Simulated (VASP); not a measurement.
# Ge (Pm-3m) in VASP: single point with r2SCAN

Aim: the single point of Ge with r2SCAN.

All numbers are computed with VASP 6.6.1; they aren't measurements. Logs are shortened: lines on timing, memory, paths and dates and some standing lists are left out, and cuts for length are marked.

## 1. The cell of the first run

Symmetry: Pm-3m, No. 221, cubic system. Conventional cell: a = 2.712 Å, b = 2.712 Å, c = 2.712 Å, α = 90.00°, β = 90.00°, γ = 90.00°. Ge (site symmetry m-3m) has 6 Ge at 2.71 Å within 3.6 Å.

This isn't the form of Ge at room conditions, which is diamond.

## 2. Single point, r2SCAN

POSCAR

```
Ge
1.0
    2.7120740320      0.0000000000      0.0000000000
    0.0000000000      2.7120740320      0.0000000000
    0.0000000000      0.0000000000      2.7120740320
Ge
1
Direct
    0.0000000000      0.0000000000      0.0000000000
```

INCAR.step1

```
  PREC = Accurate
  ENCUT = 550
  ISMEAR = -1
  SIGMA = 0.05
  LREAL = False
  LASPH = True
  NELM = 120
  NBANDS = 13
  GGA = PE
  ALGO = Normal
  EDIFF = 1E-5
  LWAVE = True
  LCHARG = False
  GGA_COMPAT = False
```

INCAR.step2

```
  PREC = Accurate
  ENCUT = 550
  EDIFF = 1E-6
  ISMEAR = -1
  SIGMA = 0.05
  LREAL = False
  LASPH = True
  NELM = 120
  ALGO = Normal
  ISIF = 2
  LWAVE = False
  LCHARG = False
  METAGGA = R2SCAN
  LMIXTAU = True
  NBANDS = 13
  ISTART = 1
  GGA_COMPAT = False
```

KPOINTS

```
regular mesh
0
Gamma
  13 13 13
```

Potentials or basis: VASP PAW PBE potentials, release 64 (Ge_d).

On the command line:

```
$ cat potpaw_PBE.64/Ge_d/POTCAR > POTCAR
$ cp INCAR.step1 INCAR
$ mpirun -np 1 vasp_std > vasp.out
$ cp INCAR.step2 INCAR
$ mpirun -np 1 vasp_std > vasp.out
```

OUTCAR:

```text
PREC = Accurate
   ENCUT = 550
   EDIFF = 1E-6
   ISMEAR = -1
   LREAL = False
   LASPH = True
   NELM = 120
   ISIF = 2
   METAGGA = R2SCAN
   ISTART = 1

 ion  position               nearest neighbor table
   1  0.000  0.000  0.000-

  LATTYP: Found a simple cubic cell.
 ALAT       =     2.7120740320

  Lattice vectors:

 A1 = (   2.7120740320,   0.0000000000,   0.0000000000)
 A2 = (   0.0000000000,   2.7120740320,   0.0000000000)
 A3 = (   0.0000000000,   0.0000000000,   2.7120740320)

Analysis of symmetry for initial positions (statically):
=====================================================================
 Subroutine PRICEL returns:
 Original cell was already a primitive cell.

 Routine SETGRP: Setting up the symmetry group for a
 simple cubic supercell.

 Subroutine GETGRP returns: Found 48 space group operations
 (whereof 48 operations were pure point group operations)
 out of a pool of 48 trial point group operations.

The static configuration has the point symmetry O_h .

Analysis of symmetry for dynamics (positions and initial velocities):
=====================================================================
 Subroutine PRICEL returns:
 Original cell was already a primitive cell.

 Routine SETGRP: Setting up the symmetry group for a
 simple cubic supercell.

 Subroutine GETGRP returns: Found 48 space group operations
 (whereof 48 operations were pure point group operations)
 out of a pool of 48 trial point group operations.

The dynamic configuration has the point symmetry O_h .

 Subroutine INISYM returns: Found 48 space group operations
 (whereof 48 operations are pure point group operations),
 and found     1 'primitive' translations

----------------------------------------------------------------------------------------

                                     Primitive cell

  volume of cell :      19.9482

  direct lattice vectors                    reciprocal lattice vectors
     2.712074032  0.000000000  0.000000000     0.368721498  0.000000000  0.000000000
     0.000000000  2.712074032  0.000000000     0.000000000  0.368721498  0.000000000
     0.000000000  0.000000000  2.712074032     0.000000000  0.000000000  0.368721498

  length of vectors
     2.712074032  2.712074032  2.712074032     0.368721498  0.368721498  0.368721498

  position of ions in fractional coordinates (direct lattice)
     0.000000000  0.000000000  0.000000000

  ion indices of the primitive-cell ions
   primitive index   ion index
                 1           1

----------------------------------------------------------------------------------------

 KPOINTS: regular mesh

Automatic generation of k-mesh.
 Grid dimensions read from file:
 generate k-points for:   13   13   13

 Generating k-lattice:

  Cartesian coordinates                     Fractional coordinates (reciprocal lattice)
     0.028363192  0.000000000  0.000000000     0.076923077  0.000000000  0.000000000
     0.000000000  0.028363192  0.000000000     0.000000000  0.076923077  0.000000000
     0.000000000  0.000000000  0.028363192     0.000000000  0.000000000  0.076923077

  Length of vectors
     0.028363192  0.028363192  0.028363192

  Shift w.r.t. Gamma in fractional coordinates (k-lattice)
     0.000000000  0.000000000  0.000000000

 Subroutine IBZKPT returns following result:
 ===========================================

 Found     84 irreducible k-points:

 Following reciprocal coordinates:
            Coordinates               Weight
  0.000000  0.000000  0.000000      1.000000
  0.076923  0.000000  0.000000      6.000000
  0.153846  0.000000  0.000000      6.000000
  0.230769  0.000000  0.000000      6.000000
  0.307692  0.000000  0.000000      6.000000
  0.384615  0.000000  0.000000      6.000000
[... 16 lines left out ...]
  0.307692  0.307692  0.000000     12.000000
  0.384615  0.307692  0.000000     24.000000
 [... further k-points ...]
   k-points           NKPTS =     84   k-points in BZ     NKDIM =     84   number of bands    NBANDS=     13
   number of dos      NEDOS =    301   number of ions     NIONS =      1
   total plane-waves  NPLWV =  13824
   dimension x,y,z NGX =    24 NGY =   24 NGZ =   24
   dimension x,y,z NGXF=    48 NGYF=   48 NGZF=   48
   ions per type =               1
   NGX,Y,Z   is equivalent  to a cutoff of  14.71, 14.71, 14.71 a.u.
   NGXF,Y,Z  is equivalent  to a cutoff of  29.42, 29.42, 29.42 a.u.
 SYSTEM =  unknown system
   PREC   = accura    normal or accurate (medium, high low for compatibility)
   ISTART =      1    job   : 0-new  1-cont  2-samecut
   ICHARG =      0    charge: 1-file 2-atom 10-const
   ISPIN  =      1    spin polarized calculation?
   LNONCOLLINEAR =      F non collinear calculations
   LSORBIT =      F    spin-orbit coupling
   LASPH  =      T    aspherical Exc in radial PAW
   ENCUT  =  550.0 eV  40.42 Ry    6.36 a.u.   5.19  5.19  5.19*2*pi/ulx,y,z
   NELM   =    120;   NELMIN=  2; NELMDL=  0     # of ELM steps
   EDIFF  = 0.1E-05   stopping-criterion for ELM
   LREAL  =      F    real-space projection
   EDIFFG = 0.1E-04   stopping-criterion for IOM
   NSW    =      0    number of steps for IOM
   IBRION =     -1    ionic relax: 0-MD 1-quasi-New 2-CG
   NFREE  =      0    steps in history (QN), initial steepest desc. (CG)
   ISIF   =      2    stress and relaxation
   ISYM   =      2    0-nonsym 1-usesym 2-fastsym
   POTIM  = 0.5000    time-step for ionic-motion
   TEBEG  =    0.0;   TEEND  =   0.0 temperature during run
   PSTRESS=    0.0 pullay stress
   NELECT =      14.0000    total number of electrons
   NUPDOWN=      -1.0000    fix difference up-down
   EMIN   =  10.00;   EMAX   =-10.00  energy-range for DOS
   EFERMI =   0.00;   METHOD = LEGACY
   ISMEAR =    -1;   SIGMA  =   0.05  broadening in eV -4-tet -1-fermi 0-gaus
   EFERMI_NEDOS =   21; number of points for ismear=-14 and -15
   IALGO  =     38    algorithm
   IMIX   =      4    mixing-type and parameters
     AMIX     =   0.40;   BMIX     =  1.00
     AMIX_MAG =   1.60;   BMIX_MAG =  1.00
  volume/ion in A,a.u.               =      19.95       134.62
  Fermi-wavevector in a.u.,A,eV,Ry     =   1.454842  2.749254 28.797637  2.116567
  Thomas-Fermi vector in A             =   2.571946
   LORBIT       =      0    0 simple, 1 ext, 2 COOP (PROOUT), +10 PAW based schemes
   METAGGA = R2SCAN    functional components
   LHFCALC =     F    Hartree Fock is set to
   AEXX    =    0.0000 exact exchange contribution
   IVDW    =     0    specifies the selected vdW correction
   LEPSILON=     F    determine dielectric tensor
   LRPA    =     F    only Hartree local field effects (RPA)
 non-spin polarized calculation
  energy-cutoff  :      550.00
  volume of cell :       19.95
 maximum number of plane-waves:       603
 NGX is ok and might be reduce to    24
   NGX = 11   NGY = 11   NGZ = 11

 number of electron      13.9999995 magnetization

 Free energy of the ion-electron system (eV)
  ---------------------------------------------------
  ext. energy  EPLUGINS =         0.00000000
  ---------------------------------------------------
  free energy    TOTEN  =       -13.52372191 eV

  energy without entropy =      -13.52043097  energy(sigma->0) =      -13.52207644

 E-fermi :   5.8245     XC(G=0): -11.9013

 val. band max:        5.7797805515   @ k =   0.3077   0.3077   0.2308
 cond. band min:       5.8690756808   @ k =   0.2308   0.0000   0.0000
 fundamental gap:      0.0892951293
 Fermi energy:         5.8244627904

 k-point     1 :       0.0000    0.0000    0.0000
  band No.  band energies     occupation
      1     -19.6196      2.00000
      2     -19.6196      2.00000
      3     -19.3590      2.00000
      4     -19.3590      2.00000
      5     -19.3590      2.00000
      6      -7.5555      2.00000
      7      12.6887      0.00000
      8      12.6887      0.00000
      9      12.6887      0.00000
     10      16.2417      0.00000
     11      16.2417      0.00000
     12      19.4063      0.00000
     13      35.6032      0.00000

 k-point     2 :       0.0769    0.0000    0.0000
  band No.  band energies     occupation
      1     -19.6188      2.00000
      2     -19.6081      2.00000
      3     -19.3629      2.00000
      4     -19.3629      2.00000
      5     -19.3587      2.00000
      6      -7.4341      2.00000
      7      11.0204      0.00000
      8      12.8058      0.00000
      9      12.8058      0.00000
     10      16.3486      0.00000
     11      17.5179      0.00000
     12      20.1108      0.00000
     13      33.0117      0.00000

 k-point     3 :       0.1538    0.0000    0.0000
  band No.  band energies     occupation
      1     -19.6165      2.00000
      2     -19.5762      2.00000
      3     -19.3737      2.00000
      4     -19.3737      2.00000
      5     -19.3578      2.00000
      6      -7.0710      2.00000
      7       8.4123      0.00000
      8      13.1502      0.00000
      9      13.1502      0.00000
     10      16.6671      0.00000
     11      18.5553      0.00000
     12      22.5933      0.00000
     13      30.2678      0.00000

 k-point     4 :       0.2308    0.0000    0.0000
  band No.  band energies     occupation
      1     -19.6133      2.00000
      2     -19.5314      2.00000
      3     -19.3889      2.00000
      4     -19.3889      2.00000
      5     -19.3566      2.00000
      6      -6.4716      2.00000
      7       5.8691      0.58129
      8      13.6968      0.00000
      9      13.6968      0.00000
     10      17.1886      0.00000
     11      19.2468      0.00000
     12      25.7410      0.00000
     13      27.7983      0.00000

 k-point     5 :       0.3077    0.0000    0.0000
  band No.  band energies     occupation
      1     -19.6099      2.00000
      2     -19.4841      2.00000
      3     -19.4049      2.00000
      4     -19.4049      2.00000
      5     -19.3552      2.00000
      6      -5.6541      2.00000
      7       3.5502      2.00000
      8      14.3907      0.00000
      9      14.3907      0.00000
     10      17.8889      0.00000
     11      20.0229      0.00000
     12      25.6636      0.00000
     13      25.6636      0.00000
[... 257 lines left out ...]
 k-point    22 :       0.4615    0.2308    0.0000
  band No.  band energies     occupation
      1     -19.5503      2.00000
      2     -19.4688      2.00000
      3     -19.4221      2.00000
      4     -19.3822      2.00000
      5     -19.3768      2.00000
      6      -2.7297      2.00000
      7       1.1900      2.00000
      8       9.1585      0.00000
      9      14.5875      0.00000
     10      16.6419      0.00000
     11      22.2574      0.00000
     12      23.9678      0.00000
     13      24.1792      0.00000

 k-point    23 :       0.3077    0.3077    0.0000
  band No.  band energies     occupation
      1     -19.5431      2.00000
      2     -19.4648      2.00000
      3     -19.4006      2.00000
      4     -19.3992      2.00000
      5     -19.3985      2.00000
      6      -3.7594      2.00000
      7       4.7906      2.00000
      8       5.9095      0.30898
      9      15.2639      0.00000
     10      16.0996      0.00000
     11      21.0497      0.00000
     12      27.0760      0.00000
     13      27.7686      0.00000

 k-point    24 :       0.3846    0.3077    0.0000
  band No.  band energies     occupation
      1     -19.5343      2.00000
      2     -19.4820      2.00000
      3     -19.4129      2.00000
      4     -19.3984      2.00000
      5     -19.3631      2.00000
      6      -2.7840      2.00000
      7       3.2536      2.00000
      8       6.2645      0.00030
      9      13.5223      0.00000
     10      16.8240      0.00000
     11      22.0171      0.00000
     12      25.6698      0.00000
     13      26.4447      0.00000

 [... further k-points ...]

------------------------ aborting loop because EDIFF is reached ----------------------------------------

  FORCE on cell =-STRESS in cart. coord.  units (eV):
  Direction    XX          YY          ZZ          XY          YZ          ZX
  --------------------------------------------------------------------------------------
  -------------------------------------------------------------------------------------
  Total       -0.3034202     -0.3034202     -0.3034202     -0.0000000     -0.0000000      0.0000000
  in kB      -24.3697126    -24.3697126    -24.3697126     -0.0000000     -0.0000000      0.0000000
  external PRESSURE =     -24.3697126 kB  Pullay stress =       0.0000000 kB

 VOLUME and BASIS-vectors are now :
 -----------------------------------------------------------------------------
  energy-cutoff  :      550.00
  volume of cell :       19.95
      direct lattice vectors                 reciprocal lattice vectors
     2.712074032  0.000000000  0.000000000     0.368721498  0.000000000  0.000000000
     0.000000000  2.712074032  0.000000000     0.000000000  0.368721498  0.000000000
     0.000000000  0.000000000  2.712074032     0.000000000  0.000000000  0.368721498

 POSITION                                       TOTAL-FORCE (eV/Angst)
 -----------------------------------------------------------------------------------
      0.00000      0.00000      0.00000         0.000000      0.000000      0.000000
 -----------------------------------------------------------------------------------
    total drift:                                0.000000     -0.000000      0.000000

  FREE ENERGIE OF THE ION-ELECTRON SYSTEM (eV)
  ---------------------------------------------------
  free  energy   TOTEN  =       -13.5237219088 eV

  energy  without entropy=      -13.5204309703  energy(sigma->0) =      -13.52207644
```

Run time: 57 s. Hardware: 1 thread of Intel Xeon 8481C, shared host; peak memory 0.16 GiB.

Results:

```
Free energy            : -13.5237 eV
Pressure               : -2.4 GPa
Band gap on the k mesh : zero (bands 7 and 8 overlap by 9.31 eV)
```

Caveat: the PAW data sets were made with another functional, which shifts forces and pressure a little.

The gap in the log of VASP goes by the Fermi energy; the results here count the filled bands.